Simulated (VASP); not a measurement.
Runs of VASP 6.6.1 on AlAs. It takes space group F-43m (No. 216, cubic). Conventional cell: a = 5.678 Å, b = 5.678 Å, c = 5.678 Å, α = 90.00°, β = 90.00°, γ = 90.00°. Al (site symmetry -43m) has 4 As at 2.46 Å within 3.2 Å. As (site symmetry -43m) has 4 Al at 2.46 Å within 3.2 Å. 

```tsv
task	level	potentials or basis	k mesh	cutoff (eV)	GW scheme	GW iterations	cutoff of the response function	frequency points	empty bands	gap on the mesh (eV)	pressure (GPa)
single point	PBEsol	VASP PAW PBE potentials, release 64 (Al, As)	2 × 2 × 2	500	-	-	-	-	-	(b)	(a)
single point	r2SCAN	VASP PAW PBE potentials, release 64 (Al, As)	2 × 2 × 2	550	-	-	-	-	-	1.62	4.9
single point	r2SCAN	VASP PAW PBE potentials, release 64 (Al, As)	4 × 4 × 4	550	-	-	-	-	-	1.78	0.2
single point	LDA	VASP PAW LDA potentials, release 64 (Al, As)	4 × 4 × 4	500	-	-	-	-	-	1.32	-1.3
```

Alike in all rows: no spin polarisation; cell a = 4.015 Å, angles 60.0°, 2 atoms; smearing gaussian 0.01 eV.

Problem. Fill in the values left out.

Solution. (a) 5.3; (b) 1.11.

Caveats: all runs use coarse meshes; the PAW data sets were made with another functional, which shifts forces and pressure a little (some runs).

A k mesh can miss the band edges, and the runs leave out spin-orbit coupling on As.

Wall time of the runs with 2 atoms in the input: LDA single point, 3.9 s; PBEsol single point, 4.6 s; r2SCAN single point (2 runs), 18 to 22 s each. They ran on one MPI rank of Intel Xeon 6975P-C. Launch command: `mpirun -np 1 vasp_std > vasp.out`. Each time covers all that its run computed. The hosts were shared with other jobs, which can slow a run.
